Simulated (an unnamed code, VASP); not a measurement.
# Two plane-wave programs on GeSb4Te7

```
CELL_PARAMETERS angstrom
4.33973 0.00000 0.00000
-2.16987 3.75832 0.00000
0.00000 0.00000 23.83497
ATOMIC_POSITIONS crystal
Ge 0.00000 0.00000 0.50000
Sb 0.66667 0.33333 0.91793
Sb 0.33333 0.66667 0.34742
Sb 0.33333 0.66667 0.08207
Sb 0.66667 0.33333 0.65258
Te 0.33333 0.66667 0.84734
Te 0.66667 0.33333 0.15266
Te 0.00000 0.00000 0.72295
Te 0.66667 0.33333 0.43048
Te 0.33333 0.66667 0.56952
Te 0.00000 0.00000 0.00000
Te 0.00000 0.00000 0.27705
```

Change from the starting cell: equal strain along all axes, cell held, atoms relaxed: +2.0 %.

Alike in both runs: functional PBEsol; k mesh 12 × 12 × 2; occupations gaussian, width 0.1 eV; no spin polarisation.

The unnamed code relaxed the structure, and its values are those at the end. VASP's run is a single point on that final structure, the one shown.

|  | VASP | unnamed code |
| --- | --- | --- |
| version | VASP 6.6.1 | unnamed code |
| potentials or method | VASP PAW PBE potentials, release 64 (Ge_d, Sb, Te) | scalar-relativistic, plane waves, PAW |
| plane-wave cutoff (eV) | 520 | 420 |
| valence electrons in the cell | 76 | 186 |

VASP gave:

```
gap on the k mesh at the Fermi level (eV) : 0.17
least direct gap on the mesh (eV)         : 0.17
pressure (GPa)                            : -1.8
rms of the force components (eV/Å)        : 0.013
```

Which values does the unnamed code return?

gap on the k mesh at the Fermi level (eV): 0.18; least direct gap on the mesh (eV): 0.18; pressure (GPa): -1.9; rms of the force components (eV/Å): 0.001.

VASP's potentials were made for PBE, not for PBEsol. VASP's potentials hold 76 valence electrons a cell and the unnamed code's 186, so a difference there can come from the potentials and not from the codes. The unnamed code's warnings: stress scf threshold loose.

Spin-orbit coupling is off throughout.

Cost of the runs:

- unnamed code: 181 s of wall time on 2 threads of an Intel Xeon Platinum 8488C (Sapphire Rapids), started by `dft run input.yaml --threads 2 --pin off --max-ram 5120MiB --backend cpu --events-out ev --progress --plain --runs-dir out`.

Each time is that of a single run on a host shared with other jobs, which can slow it. The unnamed code's time covers its whole relaxation, of 5 steps. The unnamed code was a development build. These times show the scale of the cost.
